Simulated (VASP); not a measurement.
# Te2Mo (P6_3/mmc) in VASP: a series of runs, part 2 of 2

VASP 6.6.1. Earlier steps stand in the parts before.

### Step 3. Single point, r2SCAN (strain -2.0%)

Input file POSCAR:

```
Te2Mo
1.0
    3.4712885226      0.0000000000      0.0000000000
   -1.7356442613      3.0062240444      0.0000000000
    0.0000000000      0.0000000000     13.8931385269
Mo Te
2 4
Direct
    0.3333333333      0.6666666667      0.2500000000
    0.6666666667      0.3333333333      0.7500000000
    0.6666666667      0.3333333333      0.3805968410
    0.6666666667      0.3333333333      0.1194031590
    0.3333333333      0.6666666667      0.8805968410
    0.3333333333      0.6666666667      0.6194031590
```

Input file INCAR.step1:

```
SYSTEM = Te2Mo
PREC = Accurate
ENCUT = 520
ISMEAR = 0
SIGMA = 0.01
LREAL = .FALSE.
LASPH = .TRUE.
NELM = 100
NBANDS = 35
GGA = PE
ALGO = Normal
EDIFF = 1E-4
LWAVE = .TRUE.
LCHARG = .FALSE.
```

Input file INCAR.step2:

```
SYSTEM = Te2Mo
PREC = Accurate
ENCUT = 520
EDIFF = 1E-6
ISMEAR = 0
SIGMA = 0.01
LREAL = .FALSE.
LASPH = .TRUE.
NELM = 100
ALGO = Normal
ISIF = 2
LWAVE = .FALSE.
LCHARG = .TRUE.
METAGGA = R2SCAN
LMIXTAU = .TRUE.
LELF = .TRUE.
LVHAR = .TRUE.
NBANDS = 35
ISTART = 1
```

Input file KPOINTS:

```
Automatic mesh
0
G
  12 12 2
  0 0 0
```

Potentials or basis: VASP PAW PBE potentials, release 64 (Mo_sv, Te).

Started as:

```
cat potpaw_PBE.64/Mo_sv/POTCAR potpaw_PBE.64/Te/POTCAR > POTCAR
cp INCAR.step1 INCAR
mpirun -np 1 vasp_std > vasp.out
cp INCAR.step2 INCAR
mpirun -np 1 vasp_std > vasp.out
```

Run time: 7.2 min. Hardware: 1 thread of AMD EPYC 9R45 (Zen 5), shared host; peak memory 0.38 GiB.

Results (log left out):

| Property | Result |
| --- | --- |
| Free energy | -155.4732 eV |
| Pressure | 4.6 GPa |
| Largest force | 0.010 eV/Å |
| Band gap on the k mesh | 0.87 eV (least direct gap 1.22 eV) |

Forces on the atoms (eV/Å):
```
Mo   0.000  0.000  0.000
Mo   0.000  0.000  0.000
Te   0.000  0.000 -0.010
Te   0.000  0.000  0.010
Te   0.000  0.000 -0.010
Te   0.000  0.000  0.010
```

Stress tensor (GPa, compression positive):
```
5.29 0.00 0.00
0.00 5.29 0.00
0.00 0.00 3.18
```

Levels at points of the mesh, in eV from the valence-band top:
| k point | band 23 | band 24 | band 25 | band 26 | band 27 | band 28 | band 29 | band 30 |
| --- | --- | --- | --- | --- | --- | --- | --- | --- |
| (0.00, 0.00, 0.00) | -0.99 | -0.99 | -0.41 | 0.00 | 3.22 | 3.22 | 3.37 | 3.37 |
| (0.50, 0.00, 0.00) | -1.05 | -1.02 | -0.57 | -0.24 | 1.52 | 1.58 | 1.68 | 2.07 |
| (0.00, 0.00, 0.50) | -1.01 | -1.01 | -0.11 | -0.11 | 3.26 | 3.26 | 3.26 | 3.26 |
| (0.50, 0.00, 0.50) | -1.01 | -1.01 | -0.41 | -0.41 | 1.54 | 1.54 | 1.89 | 1.89 |

Caveat: the cell differs from its parent crystal (strain -2.0%); the cell stands under pressure; the PAW data sets were made with another functional, which shifts forces and pressure a little; spin-orbit coupling is left out, which moves the levels of the heavy elements.

### Step 4. Single point, r2SCAN (strain -1.0%)

Input file POSCAR:

```
Te2Mo
1.0
    3.5067098340      0.0000000000      0.0000000000
   -1.7533549170      3.0368998000      0.0000000000
    0.0000000000      0.0000000000     14.0349052466
Mo Te
2 4
Direct
    0.3333333333      0.6666666667      0.2500000000
    0.6666666667      0.3333333333      0.7500000000
    0.6666666667      0.3333333333      0.3785827668
    0.6666666667      0.3333333333      0.1214172332
    0.3333333333      0.6666666667      0.8785827668
    0.3333333333      0.6666666667      0.6214172332
```

Input file INCAR.step1:

```
  ALGO = Normal
  EDIFF = 1E-4
  ENCUT = 520
  GGA = PE
  ISMEAR = 0
  LASPH = True
  LCHARG = False
  LREAL = False
  LWAVE = True
  NBANDS = 35
  NELM = 80
  PREC = Accurate
  SIGMA = 0.01
```

Input file INCAR.step2:

```
  ALGO = Normal
  EDIFF = 1E-6
  ENCUT = 520
  ISIF = 2
  ISMEAR = 0
  ISTART = 1
  LASPH = True
  LCHARG = True
  LELF = True
  LMIXTAU = True
  LREAL = False
  LVHAR = True
  LWAVE = False
  METAGGA = R2SCAN
  NBANDS = 35
  NELM = 80
  PREC = Accurate
  SIGMA = 0.01
```

Input file KPOINTS:

```
k-points
0
Gamma
  12 12 2
```

Potentials or basis: VASP PAW PBE potentials, release 64 (Mo_sv, Te).

Started as:

```
cat potpaw_PBE.64/Mo_sv/POTCAR potpaw_PBE.64/Te/POTCAR > POTCAR
cp INCAR.step1 INCAR
mpirun -np 1 vasp_std > vasp.out
cp INCAR.step2 INCAR
mpirun -np 1 vasp_std > vasp.out
```

OUTCAR:

```text
EDIFF = 1E-6
   ENCUT = 520
   ISIF = 2
   ISMEAR = 0
   ISTART = 1
   LASPH = True
   LREAL = False
   METAGGA = R2SCAN
   NELM = 80
   PREC = Accurate

 ion  position               nearest neighbor table
   1  0.333  0.667  0.250-   3 2.71   4 2.71   3 2.71   4 2.71   3 2.71   4 2.71
   2  0.667  0.333  0.750-   5 2.71   6 2.71   5 2.71   6 2.71   5 2.71   6 2.71
   3  0.667  0.333  0.379-   1 2.71   1 2.71   1 2.71   4 3.61
   4  0.667  0.333  0.121-   1 2.71   1 2.71   1 2.71   3 3.61
   5  0.333  0.667  0.879-   2 2.71   2 2.71   2 2.71   6 3.61
   6  0.333  0.667  0.621-   2 2.71   2 2.71   2 2.71   5 3.61

  LATTYP: Found a hexagonal cell.
 ALAT       =     3.5067098340
 C/A-ratio  =     4.0023001363

  Lattice vectors:

 A1 = (   3.5067098340,   0.0000000000,   0.0000000000)
 A2 = (  -1.7533549170,   3.0368998000,   0.0000000000)
 A3 = (   0.0000000000,   0.0000000000,  14.0349052466)

Analysis of symmetry for initial positions (statically):
=====================================================================
[... 179 lines left out ...]
  free energy    TOTEN  =      -155.57753352 eV

  energy without entropy =     -155.57753352  energy(sigma->0) =     -155.57753352

 E-fermi :   8.2530     XC(G=0): -11.0329

 val. band max:        8.0631997227   @ k =   0.0000   0.0000   0.0000
 cond. band min:       8.9643257616   @ k =   0.2500   0.1667   0.0000
 fundamental gap:      0.9011260390
 Fermi energy:         8.2530381189

 k-point     1 :       0.0000    0.0000    0.0000
  band No.  band energies     occupation
      1     -54.6719      2.00000
      2     -54.6719      2.00000
      3     -28.1244      2.00000
      4     -28.1244      2.00000
      5     -27.9908      2.00000
      6     -27.9908      2.00000
[... 901 lines left out ...]
     34      11.7743      0.00000
     35      13.7173      0.00000

 [... further k-points ...]
[... 5 lines left out ...]
  --------------------------------------------------------------------------------------
  -------------------------------------------------------------------------------------
  Total        2.9587075      2.9587075      1.9605154      0.0000000     -0.0000000      0.0000000
  in kB       31.7155926     31.7155926     21.0155648      0.0000000     -0.0000000      0.0000000
  external PRESSURE =      28.1489167 kB  Pullay stress =       0.0000000 kB

 VOLUME and BASIS-vectors are now :
 -----------------------------------------------------------------------------
  energy-cutoff  :      520.00
  volume of cell :      149.47
      direct lattice vectors                 reciprocal lattice vectors
     3.506709834  0.000000000  0.000000000     0.285167592  0.164641586  0.000000000
    -1.753354917  3.036899800  0.000000000     0.000000000  0.329283172  0.000000000
     0.000000000  0.000000000 14.034905247     0.000000000  0.000000000  0.071250926

 POSITION                                       TOTAL-FORCE (eV/Angst)
 -----------------------------------------------------------------------------------
     -0.00000      2.02460      3.50873        -0.000000     -0.000000     -0.000000
      1.75335      1.01230     10.52618         0.000000      0.000000     -0.000000
      1.75335      1.01230      5.31337        -0.000000     -0.000000     -0.007815
      1.75335      1.01230      1.70408        -0.000000     -0.000000      0.007815
     -0.00000      2.02460     12.33083        -0.000000      0.000000     -0.007815
     -0.00000      2.02460      8.72153        -0.000000      0.000000      0.007815
 -----------------------------------------------------------------------------------
    total drift:                               -0.000000      0.000000     -0.000000

  FREE ENERGIE OF THE ION-ELECTRON SYSTEM (eV)
  ---------------------------------------------------
  free  energy   TOTEN  =      -155.5775335187 eV

  energy  without entropy=     -155.5775335187  energy(sigma->0) =     -155.57753352
```

OSZICAR.step1:

```text
N       E                     dE             d eps       ncg     rms          rms(c)
DAV:   1     0.396165040017E+03    0.39617E+03   -0.26918E+04  3036   0.133E+03
DAV:   2    -0.164611347485E+02   -0.41263E+03   -0.40001E+03  3253   0.323E+02
DAV:   3    -0.367632921084E+02   -0.20302E+02   -0.19912E+02  3285   0.623E+01
DAV:   4    -0.372195164370E+02   -0.45622E+00   -0.45411E+00  3173   0.921E+00
DAV:   5    -0.372304780798E+02   -0.10962E-01   -0.10959E-01  3281   0.149E+00    0.219E+01
DAV:   6    -0.364506754749E+02    0.77980E+00   -0.55169E+00  2897   0.129E+01    0.877E+00
DAV:   7    -0.364087942062E+02    0.41881E-01   -0.46414E+00  2773   0.104E+01    0.613E+00
DAV:   8    -0.359795290698E+02    0.42927E+00   -0.98436E-01  2777   0.542E+00    0.267E+00
DAV:   9    -0.359856927927E+02   -0.61637E-02   -0.19771E-01  3077   0.201E+00    0.113E+00
DAV:  10    -0.359781895332E+02    0.75033E-02   -0.32400E-02  2859   0.106E+00    0.357E-01
DAV:  11    -0.359785679622E+02   -0.37843E-03   -0.21801E-03  2917   0.226E-01    0.199E-01
DAV:  12    -0.359784441760E+02    0.12379E-03   -0.27468E-04  2359   0.850E-02    0.151E-01
DAV:  13    -0.359784027382E+02    0.41438E-04   -0.99451E-05  1479   0.540E-02
   1 F= -.35978403E+02 E0= -.35978403E+02  d E =-.112268E-79
```

Run time: 6.9 min. Hardware: 1 thread of AMD EPYC 9R45 (Zen 5), shared host; peak memory 0.38 GiB.

Results:

| Quantity | Value |
| --- | --- |
| Free energy | -155.5775 eV |
| Pressure | 2.8 GPa |
| Largest force | 0.008 eV/Å |
| Band gap on the k mesh | 0.90 eV (least direct gap 1.16 eV) |

Forces in eV/Å, atoms in the order of the input:
```
Mo   0.000  0.000  0.000
Mo   0.000  0.000  0.000
Te   0.000  0.000 -0.008
Te   0.000  0.000  0.008
Te   0.000  0.000 -0.008
Te   0.000  0.000  0.008
```

Caveat: the cell differs from its parent crystal (strain -1.0%); the PAW data sets were made with another functional, which shifts forces and pressure a little; spin-orbit coupling is left out, which moves the levels of the heavy elements. A k mesh can miss the band edges.

### Step 5. Summary

```tsv
cell	gap on the mesh (eV)	pressure (GPa)	largest force (eV/Å)
a = 3.436, b = 3.436, c = 13.751 Å, angles 90.0, 90.0, 120.0°, 6 atoms, strain -3.0%	0.81	6.7	-
a = 3.471, b = 3.471, c = 13.893 Å, angles 90.0, 90.0, 120.0°, 6 atoms, strain -2.0%	0.87	4.6	0.01
a = 3.507, b = 3.507, c = 14.035 Å, angles 90.0, 90.0, 120.0°, 6 atoms, strain -1.0%	0.90	2.8	0.01
```

Alike in all rows: task single point; level r2SCAN; potentials or basis VASP PAW PBE potentials, release 64 (Mo_sv, Te); no spin polarisation; k mesh 12 × 12 × 2; cutoff (eV) 520; smearing gaussian 0.01 eV.

Caveats: the PAW data sets were made with another functional, which shifts forces and pressure a little; spin-orbit coupling is left out, which moves the levels of the heavy elements; the cell stands under pressure (at least some runs).

Absolute energies hang on the potentials; compare differences alone.
